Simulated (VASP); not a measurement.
# Li3Au (Pm-3m) in VASP: a series of runs, part 2 of 2

VASP 6.6.1. The steps go on from the part before.

## 4. Single point, LDA

This run uses another cell than the first one, of 21.09 Å³/atom.

The input, INCAR:

```
SYSTEM = Li3Au
  PREC = Accurate
  ENCUT = 750
  EDIFF = 1E-6
  ISMEAR = -1
  SIGMA = 0.05
  LREAL = .False.
  LASPH = .True.
  NELM = 120
  ALGO = Normal
  ISIF = 2
  LWAVE = .False.
  LCHARG = .True.
  LELF = .True.
  LVHAR = .True.
  NBANDS = 18
  GGA_COMPAT = .False.
```

The input, KPOINTS:

```
regular mesh
0
Gamma
  4 4 4
  0 0 0
```

The input, POSCAR:

```
Li3Au
1.0
    4.3860525386      0.0000000000      0.0000000000
    0.0000000000      4.3860525386      0.0000000000
    0.0000000000      0.0000000000      4.3860525386
Au Li
1 3
Direct
    0.0000000000      0.0000000000      0.0000000000
    0.5000000000      0.0000000000      0.0000000000
    0.0000000000      0.0000000000      0.5000000000
    0.0000000000      0.5000000000      0.0000000000
```

Potentials or basis: VASP PAW LDA potentials, release 64 (Au, Li_sv).

Run with:

```sh
$ cat potpaw_LDA.64/Au/POTCAR potpaw_LDA.64/Li_sv/POTCAR > POTCAR
$ mpirun -np 1 vasp_std > vasp.out
```

OUTCAR:

```text
SYSTEM = Li3Au
   PREC = Accurate
   ENCUT = 750
   EDIFF = 1E-6
   ISMEAR = -1
   LREAL = .False.
   LASPH = .True.
   NELM = 120
   ISIF = 2

 ion  position               nearest neighbor table
   1  0.000  0.000  0.000-   2 2.19   3 2.19   4 2.19   3 2.19   4 2.19   2 2.19
   2  0.500  0.000  0.000-   1 2.19   1 2.19
   3  0.000  0.000  0.500-   1 2.19   1 2.19
   4  0.000  0.500  0.000-   1 2.19   1 2.19

  LATTYP: Found a simple cubic cell.
 ALAT       =     4.3860525386

  Lattice vectors:

 A1 = (   4.3860525386,   0.0000000000,   0.0000000000)
 A2 = (   0.0000000000,   4.3860525386,   0.0000000000)
 A3 = (   0.0000000000,   0.0000000000,   4.3860525386)

Analysis of symmetry for initial positions (statically):
=====================================================================
 Subroutine PRICEL returns:
 Original cell was already a primitive cell.

 Routine SETGRP: Setting up the symmetry group for a
 simple cubic supercell.

 Subroutine GETGRP returns: Found 48 space group operations
 (whereof 48 operations were pure point group operations)
 out of a pool of 48 trial point group operations.

The static configuration has the point symmetry O_h .

Analysis of symmetry for dynamics (positions and initial velocities):
=====================================================================
 Subroutine PRICEL returns:
 Original cell was already a primitive cell.

 Routine SETGRP: Setting up the symmetry group for a
 simple cubic supercell.

 Subroutine GETGRP returns: Found 48 space group operations
 (whereof 48 operations were pure point group operations)
 out of a pool of 48 trial point group operations.

The dynamic configuration has the point symmetry O_h .

 Subroutine INISYM returns: Found 48 space group operations
 (whereof 48 operations are pure point group operations),
 and found     1 'primitive' translations

----------------------------------------------------------------------------------------

                                     Primitive cell

  volume of cell :      84.3765

  direct lattice vectors                    reciprocal lattice vectors
     4.386052539  0.000000000  0.000000000     0.227995445  0.000000000  0.000000000
     0.000000000  4.386052539  0.000000000     0.000000000  0.227995445  0.000000000
     0.000000000  0.000000000  4.386052539     0.000000000  0.000000000  0.227995445

  length of vectors
     4.386052539  4.386052539  4.386052539     0.227995445  0.227995445  0.227995445

  position of ions in fractional coordinates (direct lattice)
     0.000000000  0.000000000  0.000000000
     0.500000000  0.000000000  0.000000000
     0.000000000  0.000000000  0.500000000
     0.000000000  0.500000000  0.000000000

  ion indices of the primitive-cell ions
   primitive index   ion index
                 1           1
                 2           2
                 3           3
                 4           4

----------------------------------------------------------------------------------------

 KPOINTS: regular mesh

Automatic generation of k-mesh.
 Grid dimensions read from file:
 generate k-points for:    4    4    4

 Generating k-lattice:

  Cartesian coordinates                     Fractional coordinates (reciprocal lattice)
     0.056998861  0.000000000  0.000000000     0.250000000  0.000000000  0.000000000
     0.000000000  0.056998861  0.000000000     0.000000000  0.250000000  0.000000000
     0.000000000  0.000000000  0.056998861     0.000000000  0.000000000  0.250000000

  Length of vectors
     0.056998861  0.056998861  0.056998861

  Shift w.r.t. Gamma in fractional coordinates (k-lattice)
     0.000000000  0.000000000  0.000000000

 Subroutine IBZKPT returns following result:
 ===========================================

 Found     10 irreducible k-points:

 Following reciprocal coordinates:
            Coordinates               Weight
  0.000000  0.000000  0.000000      1.000000
  0.250000  0.000000  0.000000      6.000000
  0.500000  0.000000  0.000000      3.000000
  0.250000  0.250000  0.000000     12.000000
  0.500000  0.250000  0.000000     12.000000
  0.500000  0.500000  0.000000      3.000000
  0.250000  0.250000  0.250000      8.000000
  0.500000  0.250000  0.250000     12.000000
  0.500000  0.500000  0.250000      6.000000
  0.500000  0.500000  0.500000      1.000000
   k-points           NKPTS =     10   k-points in BZ     NKDIM =     10   number of bands    NBANDS=     18
   number of dos      NEDOS =    301   number of ions     NIONS =      4
   total plane-waves  NPLWV =  64000
   dimension x,y,z NGX =    40 NGY =   40 NGZ =   40
   dimension x,y,z NGXF=    80 NGYF=   80 NGZF=   80
   ions per type =               1   3
   NGX,Y,Z   is equivalent  to a cutoff of  15.16, 15.16, 15.16 a.u.
   NGXF,Y,Z  is equivalent  to a cutoff of  30.32, 30.32, 30.32 a.u.
 SYSTEM =  Li3Au
   PREC   = accura    normal or accurate (medium, high low for compatibility)
   ISTART =      0    job   : 0-new  1-cont  2-samecut
   ICHARG =      2    charge: 1-file 2-atom 10-const
   ISPIN  =      1    spin polarized calculation?
   LNONCOLLINEAR =      F non collinear calculations
   LSORBIT =      F    spin-orbit coupling
   LASPH  =      T    aspherical Exc in radial PAW
   ENCUT  =  750.0 eV  55.12 Ry    7.42 a.u.   9.79  9.79  9.79*2*pi/ulx,y,z
   NELM   =    120;   NELMIN=  2; NELMDL= -5     # of ELM steps
   EDIFF  = 0.1E-05   stopping-criterion for ELM
   LREAL  =      F    real-space projection
   EDIFFG = 0.1E-04   stopping-criterion for IOM
   NSW    =      0    number of steps for IOM
   IBRION =     -1    ionic relax: 0-MD 1-quasi-New 2-CG
   NFREE  =      0    steps in history (QN), initial steepest desc. (CG)
   ISIF   =      2    stress and relaxation
   ISYM   =      2    0-nonsym 1-usesym 2-fastsym
   POTIM  = 0.5000    time-step for ionic-motion
   TEBEG  =    0.0;   TEEND  =   0.0 temperature during run
   PSTRESS=    0.0 pullay stress
   NELECT =      20.0000    total number of electrons
   NUPDOWN=      -1.0000    fix difference up-down
   EMIN   =  10.00;   EMAX   =-10.00  energy-range for DOS
   EFERMI =   0.00;   METHOD = LEGACY
   ISMEAR =    -1;   SIGMA  =   0.05  broadening in eV -4-tet -1-fermi 0-gaus
   EFERMI_NEDOS =   21; number of points for ismear=-14 and -15
   IALGO  =     38    algorithm
   IMIX   =      4    mixing-type and parameters
     AMIX     =   0.40;   BMIX     =  1.00
     AMIX_MAG =   1.60;   BMIX_MAG =  1.00
  volume/ion in A,a.u.               =      21.09       142.35
  Fermi-wavevector in a.u.,A,eV,Ry     =   1.013159  1.914593 13.966264  1.026491
  Thomas-Fermi vector in A             =   2.146311
   LORBIT       =      0    0 simple, 1 ext, 2 COOP (PROOUT), +10 PAW based schemes
   GGA     = CA    functional components
   LHFCALC =     F    Hartree Fock is set to
   AEXX    =    0.0000 exact exchange contribution
   IVDW    =     0    specifies the selected vdW correction
   LEPSILON=     F    determine dielectric tensor
   LRPA    =     F    only Hartree local field effects (RPA)
 non-spin polarized calculation
  energy-cutoff  :      750.00
  volume of cell :       84.38
 maximum number of plane-waves:      3952
 NGX is ok and might be reduce to    40

 number of electron      19.9999998 magnetization

 Free energy of the ion-electron system (eV)
  ---------------------------------------------------
  ext. energy  EPLUGINS =         0.00000000
  ---------------------------------------------------
  free energy    TOTEN  =        -9.56010407 eV

  energy without entropy =       -9.54545308  energy(sigma->0) =       -9.55277858

 E-fermi :   1.9811     XC(G=0):  -7.8646

 val. band max:        1.5265389534   @ k =   0.5000   0.5000   0.0000
 cond. band min:       2.0024176663   @ k =   0.2500   0.2500   0.0000
 fundamental gap:      0.4758787129
 Fermi energy:         1.9811059081

 k-point     1 :       0.0000    0.0000    0.0000
  band No.  band energies     occupation
      1     -43.7304      2.00000
      2     -43.7125      2.00000
      3     -43.7125      2.00000
      4      -3.5830      2.00000
      5      -3.5830      2.00000
      6      -3.5256      2.00000
[... 187 lines left out ...]
      5      -3.9566      2.00000
      6      -3.7989      2.00000
[... 10 lines left out ...]
     17      13.8806      0.00000
     18      13.8806      0.00000

------------------------ aborting loop because EDIFF is reached ----------------------------------------

  FORCE on cell =-STRESS in cart. coord.  units (eV):
  Direction    XX          YY          ZZ          XY          YZ          ZX
  --------------------------------------------------------------------------------------
  -------------------------------------------------------------------------------------
  Total        5.2976323      5.2976323      5.2976323      0.0000000     -0.0000000      0.0000000
  in kB      100.5937284    100.5937284    100.5937284      0.0000000     -0.0000000      0.0000000
  external PRESSURE =     100.5937284 kB  Pullay stress =       0.0000000 kB

 VOLUME and BASIS-vectors are now :
 -----------------------------------------------------------------------------
  energy-cutoff  :      750.00
  volume of cell :       84.38
      direct lattice vectors                 reciprocal lattice vectors
     4.386052539  0.000000000  0.000000000     0.227995445  0.000000000  0.000000000
     0.000000000  4.386052539  0.000000000     0.000000000  0.227995445  0.000000000
     0.000000000  0.000000000  4.386052539     0.000000000  0.000000000  0.227995445

 POSITION                                       TOTAL-FORCE (eV/Angst)
 -----------------------------------------------------------------------------------
      0.00000      0.00000      0.00000         0.000000      0.000000      0.000000
      2.19303      0.00000      0.00000         0.000000      0.000000      0.000000
      0.00000      0.00000      2.19303         0.000000      0.000000      0.000000
      0.00000      2.19303      0.00000         0.000000      0.000000      0.000000
 -----------------------------------------------------------------------------------
    total drift:                               -0.000000     -0.000000     -0.000000

  FREE ENERGIE OF THE ION-ELECTRON SYSTEM (eV)
  ---------------------------------------------------
  free  energy   TOTEN  =        -9.5601040738 eV

  energy  without entropy=       -9.5454530796  energy(sigma->0) =       -9.55277858
```

OSZICAR:

```text
N       E                     dE             d eps       ncg     rms          rms(c)
DAV:   1     0.136798381093E+03    0.13680E+03   -0.10814E+04   360   0.137E+03
DAV:   2     0.564053541063E+01   -0.13116E+03   -0.12305E+03   382   0.304E+02
DAV:   3    -0.883587616320E+01   -0.14476E+02   -0.14300E+02   698   0.585E+01
DAV:   4    -0.985249849071E+01   -0.10166E+01   -0.10145E+01   476   0.194E+01
DAV:   5    -0.988699439493E+01   -0.34496E-01   -0.34493E-01   554   0.287E+00    0.422E+00
DAV:   6    -0.964559109955E+01    0.24140E+00   -0.48654E-01   398   0.462E+00    0.142E+00
DAV:   7    -0.957716129060E+01    0.68430E-01   -0.51818E-02   436   0.116E+00    0.561E-01
DAV:   8    -0.956004486390E+01    0.17116E-01   -0.25256E-02   410   0.672E-01    0.185E-01
DAV:   9    -0.956010268366E+01   -0.57820E-04   -0.74861E-04   496   0.126E-01    0.447E-02
DAV:  10    -0.956010275262E+01   -0.68959E-07   -0.45827E-05   464   0.408E-02    0.139E-02
DAV:  11    -0.956010383897E+01   -0.10864E-05   -0.20408E-06   388   0.791E-03    0.360E-03
DAV:  12    -0.956010407376E+01   -0.23479E-06   -0.41517E-07   288   0.429E-03
   1 F= -.95601041E+01 E0= -.95527786E+01  d E =-.146510E-01
```

stdout:

```text
POSCAR found type information on POSCAR AuLi
 POSCAR found :  2 types and       4 ions
 scaLAPACK will be used
 LDA part: xc-table for (Slater(with rela. corr.)+CA(PZ))
 , standard interpolation
 POSCAR, INCAR and KPOINTS ok, starting setup
 FFT: planning ... GRIDC
 FFT: planning ... GRID_SOFT
 FFT: planning ... GRID
 WAVECAR not read
 entering main loop
```

Wall time 28 s (1 thread of Intel Xeon (Emerald Rapids), shared host); peak memory 0.2 GiB.

Results:

| Quantity | Value |
| --- | --- |
| Free energy | -9.5601 eV |
| Pressure | 10.1 GPa |
| Band gap on the k mesh | zero (bands 10 and 11 overlap by 1.94 eV) |

Caveat: the cell stands under pressure; spin-orbit coupling is left out, which moves the levels of the heavy elements.

## 5. Single point, LDA

This run uses another cell than the first one, of 12.19 Å³/atom.

The input, INCAR:

```
PREC = Accurate
ENCUT = 750
EDIFF = 1E-6
ISMEAR = -1
SIGMA = 0.05
LREAL = False
LASPH = True
NELM = 120
ALGO = Normal
ISIF = 2
LWAVE = False
LCHARG = False
GGA = CA
NBANDS = 18
GGA_COMPAT = False
```

The input, KPOINTS:

```
Automatic mesh
0
Gamma
  5 5 5
```

The input, POSCAR:

```
Li3Au
1.0
    3.6534103937      0.0000000000      0.0000000000
    0.0000000000      3.6534103937      0.0000000000
    0.0000000000      0.0000000000      3.6534103937
Au Li
1 3
Direct
    0.0000000000      0.0000000000      0.0000000000
    0.0000000000      0.5000000000      0.5000000000
    0.5000000000      0.0000000000      0.5000000000
    0.5000000000      0.5000000000      0.0000000000
```

Run with:

```sh
$ cat potpaw_LDA.64/Au/POTCAR potpaw_LDA.64/Li_sv/POTCAR > POTCAR
$ mpirun -np 1 vasp_std > vasp.out
```

It took 21 s on 1 thread of AMD EPYC (Zen 3), shared host; peak memory 0.15 GiB.

Results (log left out):

```
Free energy            : -11.7713 eV
Pressure               : 9.9 GPa
Band gap on the k mesh : zero (bands 10 and 11 overlap by 2.10 eV)
```

Levels at points of the mesh, in eV from the Fermi level:
```tsv
k point	band 7	band 8	band 9	band 10	band 11	band 12
(0.00, 0.00, 0.00)	-4.08	-4.08	-4.08	1.91	1.91	1.91
```

Caveat: the cell stands under pressure; spin-orbit coupling is left out, which moves the levels of the heavy elements.

## 6. Summary

| cell | k mesh | gap on the mesh (eV) | pressure (GPa) |
| --- | --- | --- | --- |
| a = 4.167 Å, 4 atoms, atomic positions A | 4 × 4 × 4 | none | 20.1 |
| a = 4.023 Å, 4 atoms, atomic positions A | 4 × 4 × 4 | none | 30.3 |
| a = 4.386 Å, 4 atoms, atomic positions A | 4 × 4 × 4 | none | 10.1 |
| a = 3.653 Å, 4 atoms, atomic positions B | 5 × 5 × 5 | none | 9.9 |

Alike in all rows: task single point; level LDA; potentials or basis VASP PAW LDA potentials, release 64 (Au, Li_sv); no spin polarisation; cutoff (eV) 750; smearing fermi-dirac 0.05 eV.

Caveats: some runs use coarse meshes; spin-orbit coupling is left out, which moves the levels of the heavy elements; the cell stands under pressure (at least some runs).

Absolute energies hang on the potentials; compare differences alone.

The gap in the log of VASP goes by the Fermi energy; the results here count the filled bands.